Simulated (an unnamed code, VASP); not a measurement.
## BeGa3 in VASP and in the unnamed code

```
Be Ga
1.0
     3.87647    0.00000    0.00000
     0.00000    3.87647    0.00000
     0.00000    0.00000    3.83663
Be Ga
1 3
Direct
  0.00000 0.00000 0.00000
  0.00000 0.50000 0.50000
  0.50000 0.00000 0.50000
  0.50000 0.50000 0.00000
```

Alike in both runs: task single point; functional PBE; k mesh 6 × 6 × 6; occupations gaussian, width 0.1 eV; no spin polarisation.

|  | VASP | unnamed code |
| --- | --- | --- |
| version | VASP 6.6.1 | unnamed code |
| potentials or method | VASP PAW PBE potentials, release 64 (Be, Ga_d) | scalar-relativistic, plane waves, PAW |
| plane-wave cutoff (eV) | 520 | 420 |
| valence electrons in the cell | 41 | 41 |

|  | VASP | unnamed code | unnamed code less VASP |
| --- | --- | --- | --- |
| gap on the k mesh at the Fermi level (eV) | none | none | - |
| pressure (GPa) | 7.4 | 7.3 | -0.10 |
| traceless stress, the component that is largest in VASP (GPa) | 0.54 | 0.53 | -0.004 |

A gap of «none» marks a metal or a gap that the smearing closes.

How long it took:

|  | VASP | unnamed code |
| --- | --- | --- |
| wall time | not given | 2.4 s |
| run on | 1 core | 1 thread |
| processor | Intel Xeon 6975P-C (Granite Rapids) | AMD EPYC 7B13 (Zen 3) |
| launch command | `mpirun -np 1 vasp_std > vasp.out` | `dft run input.yaml --threads 1 --pin off --max-ram 2560MiB --backend cpu --events-out ev --progress --plain --runs-dir out` |

Each time is that of a single run on a host shared with other jobs, which can slow it. A run may also have computed things that aren't shown. The unnamed code was a development build. These times show the scale of the cost.
